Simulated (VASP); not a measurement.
# BeB2 in VASP: notebook, part 2 of 2

VASP 6.6.1. Earlier steps stand in the parts before.

## (4) Single point, PBE

This run uses another cell than the first one, of 66.40 Å³/atom, 1.667 times its volume.

Input file INCAR:

```
PREC = Accurate
ENCUT = 520
EDIFF = 1E-7
ISMEAR = 0
SIGMA = 0.1
LREAL = F
LASPH = T
NELM = 60
ALGO = Normal
ISIF = 2
LWAVE = F
LCHARG = T
LDIPOL = T
IDIPOL = 3
DIPOL = 0.5 0.5 0.297
GGA = PE
LELF = T
LVHAR = T
LVACPOTAV = T
NBANDS = 11
```

Input file KPOINTS:

```
regular mesh
0
Gamma
  18 18 1
```

Input file POSCAR:

```
BeB2
1.0
    3.0364573798      0.0000000029      0.0000000000
   -1.5182286924      2.6296492269      0.0000000000
    0.0000000000      0.0000000000     24.9482296000
Be B
1 2
Direct
    0.0000000000      0.0000000000      0.3120080505
    0.3333333333      0.6666666667      0.2891767142
    0.6666666667      0.3333333333      0.2891767142
```

Potentials or basis: VASP PAW PBE potentials, release 64 (Be, B).

Started as:

```sh
cat potpaw_PBE.64/Be/POTCAR potpaw_PBE.64/B/POTCAR > POTCAR
mpirun -np 1 vasp_std > vasp.out
```

OUTCAR:

```text
PREC = Accurate
   ENCUT = 520
   EDIFF = 1E-7
   ISMEAR = 0
   LREAL = F
   LASPH = T
   NELM = 60
   ISIF = 2
   GGA = PE

 ion  position               nearest neighbor table
   1  0.000  0.000  0.312-   2 1.84   3 1.84   2 1.84   3 1.84   3 1.84   2 1.84
   2  0.333  0.667  0.289-   3 1.75   3 1.75   3 1.75   1 1.84   1 1.84   1 1.84
   3  0.667  0.333  0.289-   2 1.75   2 1.75   2 1.75   1 1.84   1 1.84   1 1.84

  LATTYP: Found a hexagonal cell.
 ALAT       =     3.0364573798
 C/A-ratio  =     8.2162291379

  Lattice vectors:

 A1 = (   3.0364573798,   0.0000000029,   0.0000000000)
 A2 = (  -1.5182286924,   2.6296492269,   0.0000000000)
 A3 = (   0.0000000000,   0.0000000000,  24.9482296000)

Analysis of symmetry for initial positions (statically):
=====================================================================
 Subroutine PRICEL returns:
 Original cell was already a primitive cell.

 Routine SETGRP: Setting up the symmetry group for a
 hexagonal supercell.

 Subroutine GETGRP returns: Found 12 space group operations
 (whereof 12 operations were pure point group operations)
 out of a pool of 24 trial point group operations.

The static configuration has the point symmetry C_6v.

Analysis of symmetry for dynamics (positions and initial velocities):
=====================================================================
 Subroutine PRICEL returns:
 Original cell was already a primitive cell.

 Routine SETGRP: Setting up the symmetry group for a
 hexagonal supercell.

 Subroutine GETGRP returns: Found 12 space group operations
 (whereof 12 operations were pure point group operations)
 out of a pool of 24 trial point group operations.

The dynamic configuration has the point symmetry C_6v.

 Subroutine INISYM returns: Found 12 space group operations
 (whereof 12 operations are pure point group operations),
 and found     1 'primitive' translations

----------------------------------------------------------------------------------------

                                     Primitive cell

  volume of cell :     199.2071

  direct lattice vectors                    reciprocal lattice vectors
     3.036457380  0.000000003  0.000000000     0.329331150  0.190139428  0.000000000
    -1.518228692  2.629649227  0.000000000    -0.000000000  0.380278856  0.000000000
     0.000000000  0.000000000 24.948229600     0.000000000  0.000000000  0.040083005

  length of vectors
     3.036457380  3.036457380 24.948229600     0.380278856  0.380278856  0.040083005

  position of ions in fractional coordinates (direct lattice)
     0.000000000  0.000000000  0.312008050
     0.333333333  0.666666667  0.289176714
     0.666666667  0.333333333  0.289176714

  ion indices of the primitive-cell ions
   primitive index   ion index
                 1           1
                 2           2
                 3           3

----------------------------------------------------------------------------------------

 KPOINTS: regular mesh

Automatic generation of k-mesh.
 Grid dimensions read from file:
 generate k-points for:   18   18    1

 Generating k-lattice:

[... 22 lines left out ...]
  0.222222  0.000000  0.000000      6.000000
  0.277778 -0.000000  0.000000      6.000000
[... 16 lines left out ...]
  0.333333  0.111111  0.000000     12.000000
  0.388889  0.111111  0.000000     12.000000
 [... further k-points ...]
   k-points           NKPTS =     37   k-points in BZ     NKDIM =     37   number of bands    NBANDS=     11
   number of dos      NEDOS =    301   number of ions     NIONS =      3
   total plane-waves  NPLWV = 110592
   dimension x,y,z NGX =    24 NGY =   24 NGZ =  192
   dimension x,y,z NGXF=    48 NGYF=   48 NGZF=  384
   ions per type =               1   2
   NGX,Y,Z   is equivalent  to a cutoff of  13.14, 13.14, 12.79 a.u.
   NGXF,Y,Z  is equivalent  to a cutoff of  26.28, 26.28, 25.59 a.u.
 SYSTEM =  unknown system
   PREC   = accura    normal or accurate (medium, high low for compatibility)
   ISTART =      0    job   : 0-new  1-cont  2-samecut
   ICHARG =      2    charge: 1-file 2-atom 10-const
   ISPIN  =      1    spin polarized calculation?
   LNONCOLLINEAR =      F non collinear calculations
   LSORBIT =      F    spin-orbit coupling
   LASPH  =      T    aspherical Exc in radial PAW
   ENCUT  =  520.0 eV  38.22 Ry    6.18 a.u.   5.65  5.65 46.39*2*pi/ulx,y,z
   NELM   =     60;   NELMIN=  2; NELMDL= -5     # of ELM steps
   EDIFF  = 0.1E-06   stopping-criterion for ELM
   LREAL  =      F    real-space projection
   EDIFFG = 0.1E-05   stopping-criterion for IOM
   NSW    =      0    number of steps for IOM
   IBRION =     -1    ionic relax: 0-MD 1-quasi-New 2-CG
   NFREE  =      0    steps in history (QN), initial steepest desc. (CG)
   ISIF   =      2    stress and relaxation
   ISYM   =      2    0-nonsym 1-usesym 2-fastsym
   POTIM  = 0.5000    time-step for ionic-motion
   TEBEG  =    0.0;   TEEND  =   0.0 temperature during run
   PSTRESS=    0.0 pullay stress
   NELECT =       8.0000    total number of electrons
   NUPDOWN=      -1.0000    fix difference up-down
   EMIN   =  10.00;   EMAX   =-10.00  energy-range for DOS
   EFERMI =   0.00;   METHOD = LEGACY
   ISMEAR =     0;   SIGMA  =   0.10  broadening in eV -4-tet -1-fermi 0-gaus
   EFERMI_NEDOS =   21; number of points for ismear=-14 and -15
   IALGO  =     38    algorithm
   IMIX   =      4    mixing-type and parameters
     AMIX     =   0.40;   BMIX     =  1.00
     AMIX_MAG =   1.60;   BMIX_MAG =  1.00
  volume/ion in A,a.u.               =      66.40       448.11
  Fermi-wavevector in a.u.,A,eV,Ry     =   0.560622  1.059421  4.276266  0.314297
  Thomas-Fermi vector in A             =   1.596573
   LORBIT       =      0    0 simple, 1 ext, 2 COOP (PROOUT), +10 PAW based schemes
   GGA     = PE    functional components
   LHFCALC =     F    Hartree Fock is set to
   AEXX    =    0.0000 exact exchange contribution
   IVDW    =     0    specifies the selected vdW correction
   LEPSILON=     F    determine dielectric tensor
   LRPA    =     F    only Hartree local field effects (RPA)
 non-spin polarized calculation
 Gauss-broadening in eV      SIGMA  =   0.10
  energy-cutoff  :      520.00
  volume of cell :      199.21
 maximum number of plane-waves:      5433
 NGX is ok and might be reduce to    24
   NGX = 11   NGY = 11   NGZ = 93

 number of electron       8.0000000 magnetization

 dipolmoment           0.000000      0.000000     -0.074418 electrons x Angstroem

 Free energy of the ion-electron system (eV)
  ---------------------------------------------------
  ext. energy  EPLUGINS =         0.00000000
  ---------------------------------------------------
  free energy    TOTEN  =       -16.48362300 eV

  energy without entropy =      -16.48270198  energy(sigma->0) =      -16.48316249

 E-fermi :  -2.4547     XC(G=0):  -1.8443

 val. band max:       -3.0445561528   @ k =   0.3333   0.2778   0.0000
 cond. band min:      -2.4545170006   @ k =   0.5000   0.0000   0.0000
 fundamental gap:      0.5900391522
 Fermi energy:        -2.4547105504

 k-point     1 :       0.0000    0.0000    0.0000
  band No.  band energies     occupation
      1     -16.0072      2.00000
      2      -8.0757      2.00000
      3      -3.7628      2.00000
      4      -3.7628      2.00000
      5      -1.2378      0.00000
      6      -1.0731      0.00000
      7      -1.0731      0.00000
      8       0.5326      0.00000
      9       1.1004      0.00000
     10       1.7999      0.00000
     11       2.1719      0.00000
[... 309 lines left out ...]
 k-point    24 :       0.3889    0.1111    0.0000
  band No.  band energies     occupation
      1     -13.1769      2.00000
      2     -11.2649      2.00000
      3      -8.1782      2.00000
      4      -4.2756      2.00000
      5      -1.7344      0.00000
      6       2.1400      0.00000
      7       2.4314      0.00000
      8       4.2609      0.00000
      9       5.1034      0.00000
     10       5.6190      0.00000
     11       6.0404      0.00000

 [... further k-points ...]
[... 5 lines left out ...]
  --------------------------------------------------------------------------------------
  -------------------------------------------------------------------------------------
  Total        0.0268075      0.0268075     -0.0050095      0.0000000      0.0000000     -0.0000000
  in kB        0.2156070      0.2156070     -0.0402901      0.0000000      0.0000000     -0.0000000
  external PRESSURE =       0.1303079 kB  Pullay stress =       0.0000000 kB

 VOLUME and BASIS-vectors are now :
 -----------------------------------------------------------------------------
  energy-cutoff  :      520.00
  volume of cell :      199.21
      direct lattice vectors                 reciprocal lattice vectors
     3.036457380  0.000000003  0.000000000     0.329331150  0.190139428  0.000000000
    -1.518228692  2.629649227  0.000000000    -0.000000000  0.380278856  0.000000000
     0.000000000  0.000000000 24.948229600     0.000000000  0.000000000  0.040083005

 POSITION                                       TOTAL-FORCE (eV/Angst)
 -----------------------------------------------------------------------------------
      0.00000      0.00000      7.78405        -0.000000      0.000000      0.005110
     -0.00000      1.75310      7.21445         0.000000      0.000000     -0.002555
      1.51823      0.87655      7.21445        -0.000000     -0.000000     -0.002555
 -----------------------------------------------------------------------------------
    total drift:                                0.000000      0.000000     -0.000009

  FREE ENERGIE OF THE ION-ELECTRON SYSTEM (eV)
  ---------------------------------------------------
  free  energy   TOTEN  =       -16.4836229978 eV

  energy  without entropy=      -16.4827019849  energy(sigma->0) =      -16.48316249

 vacuum level on the upper side and lower side of the slab         0.360         2.046
```

OSZICAR:

```text
N       E                     dE             d eps       ncg     rms          rms(c)
DAV:   1     0.477124830488E+02    0.47712E+02   -0.26736E+03   814   0.474E+02
DAV:   2    -0.142763986498E+02   -0.61989E+02   -0.57343E+02  1191   0.102E+02
DAV:   3    -0.185333750019E+02   -0.42570E+01   -0.42237E+01  1193   0.346E+01
[... 14 lines left out ...]
DAV:  18    -0.164836179306E+02   -0.33877E-04   -0.16694E-06   924   0.521E-03    0.700E-04
DAV:  19    -0.164836196778E+02   -0.17472E-05   -0.12943E-07  1063   0.151E-03    0.219E-04
DAV:  20    -0.164836226923E+02   -0.30145E-05   -0.57602E-08   912   0.885E-04    0.123E-04
DAV:  21    -0.164836228398E+02   -0.14753E-06   -0.11338E-09  1069   0.192E-04    0.563E-05
DAV:  22    -0.164836229765E+02   -0.13665E-06   -0.25624E-09   868   0.189E-04    0.176E-05
DAV:  23    -0.164836229978E+02   -0.21347E-07   -0.37273E-11   979   0.412E-05
   1 F= -.16483623E+02 E0= -.16483162E+02  d E =-.921013E-03
```

It took 50 s on 1 thread of Intel Xeon 6975P-C (Granite Rapids), shared host; peak memory 0.36 GiB.

What came out:

```yaml
Free_energy: -16.4836 eV
Largest_force: 0.005 eV/Å
Band_gap_on_the_k_mesh: zero (band 4 reaches -2.37 eV, above the bottom of band 5 at -2.45 eV)
```

Forces on the atoms (eV/Å):
```
Be   0.000  0.000  0.005
B    0.000  0.000 -0.003
B    0.000  0.000 -0.003
```

## (5) Single point, PBE

This run uses another cell than the first one, of 66.61 Å³/atom, 1.672 times its volume.

Input file INCAR:

```
PREC     = Accurate       # precision mode
ENCUT    = 520            # plane-wave cutoff, eV
EDIFF    = 1E-6           # SCF threshold, eV
ISMEAR   = 0              # smearing method
SIGMA    = 0.1            # smearing width, eV
LREAL    = False          # projectors in reciprocal space
LASPH    = True           # aspherical terms in the spheres
NELM     = 80             # most SCF steps
ALGO     = Normal         # electronic algorithm
ISIF     = 2              # what is computed and relaxed
LWAVE    = False          # write WAVECAR
LCHARG   = True           # write CHGCAR
LDIPOL   = True         
IDIPOL   = 3            
DIPOL    = 0.5 0.5 0.297
GGA      = PE             # functional
LELF     = True           # ELF
LVHAR    = True         
LVACPOTAV= True         
NBANDS   = 11             # bands
```

Input file KPOINTS:

```
Automatic mesh
0
Gamma
  18 18 1
```

Input file POSCAR:

```
BeB2
1.0
    3.0411458019      0.0000000029      0.0000000000
   -1.5205729035      2.6337095196      0.0000000000
    0.0000000000      0.0000000000     24.9482296000
Be B
1 2
Direct
    0.0000000000      0.0000000000      0.3115775758
    0.3333333333      0.6666666667      0.2893919515
    0.6666666667      0.3333333333      0.2893919515
```

Started as:

```sh
cat potpaw_PBE.64/Be/POTCAR potpaw_PBE.64/B/POTCAR > POTCAR
mpirun -np 1 vasp_std > vasp.out
```

Run time: 47 s. Hardware: 1 thread of Intel Xeon 6975P-C (Granite Rapids), shared host; peak memory 0.36 GiB.

Results (log left out):

- Free energy: -16.4832 eV
- Largest force: 0.047 eV/Å
- Band gap on the k mesh: zero (band 4 reaches -2.38 eV, above the bottom of band 5 at -2.48 eV)

Forces in eV/Å, atoms in the order of the input:
```
Be   0.000  0.000  0.047
B    0.000  0.000 -0.023
B    0.000  0.000 -0.023
```

Levels at points of the mesh, in eV from the Fermi level:
| k point | band 1 | band 2 | band 3 | band 4 | band 5 | band 6 | band 7 | band 8 |
| --- | --- | --- | --- | --- | --- | --- | --- | --- |
| (0.00, 0.00, 0.00) | -13.55 | -5.61 | -1.35 | -1.35 | 1.30 | 1.30 | 1.30 | 3.02 |
| (0.50, 0.00, 0.00) | -10.51 | -9.35 | -5.23 | -1.54 | 0.00 | 4.03 | 5.44 | 6.81 |

## (6) The runs side by side

| cell | k mesh | gap on the mesh (eV) | largest force (eV/Å) |
| --- | --- | --- | --- |
| a = 3.033, b = 3.033, c = 15.000 Å, angles 90.0, 90.0, 120.0°, 3 atoms | 6 × 6 × 1 | none | 0.05 |
| a = 3.041, b = 3.041, c = 24.948 Å, angles 90.0, 90.0, 120.0°, 3 atoms | 6 × 6 × 1 | none | 0.01 |
| a = 3.036, b = 3.036, c = 24.948 Å, angles 90.0, 90.0, 120.0°, 3 atoms | 18 × 18 × 1 | none | 0.01 |
| a = 3.041, b = 3.041, c = 24.948 Å, angles 90.0, 90.0, 120.0°, 3 atoms | 18 × 18 × 1 | none | 0.05 |

Alike in all rows: task single point; level PBE; potentials or basis VASP PAW PBE potentials, release 64 (Be, B); no spin polarisation; cutoff (eV) 520; smearing gaussian 0.1 eV.

Caveats: some runs use coarse meshes.

Absolute energies hang on the potentials; compare differences alone.
